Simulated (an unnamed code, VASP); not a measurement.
## Br: VASP beside the unnamed code

```
Br
1.0
     3.28360   -2.23390    0.00000
     3.28360    2.23390    0.00000
     0.00000    0.00000    8.69380
Br
4
Direct
  0.86100 0.13900 0.11140
  0.63900 0.36100 0.61140
  0.13900 0.86100 0.88860
  0.36100 0.63900 0.38860
```

Alike in both runs: task relaxation of cell and atoms; functional RPBE; k mesh 5 × 5 × 2; occupations fermi-dirac, width 0.05 eV; no spin polarisation.

|  | VASP | unnamed code |
| --- | --- | --- |
| version | VASP 6.6.1 | unnamed code |
| potentials or method | VASP PAW PBE potentials, release 64 (Br), cutoff 600 eV | plane waves (420 eV) with PAW, scalar-relativistic |
| valence electrons in the cell | 28 | 28 |

|  | VASP | unnamed code | unnamed code less VASP |
| --- | --- | --- | --- |
| relaxed volume (Å³/atom) | 55.12 | 55.34 | +0.219 |
| relaxed length of the cell vector where the two differ most in proportion (Å) | 5.440 | 5.468 | +0.0277 |

VASP's potentials were made for PBE, not for RPBE.

Noted on VASP's run: the volume moved by over 15 %.
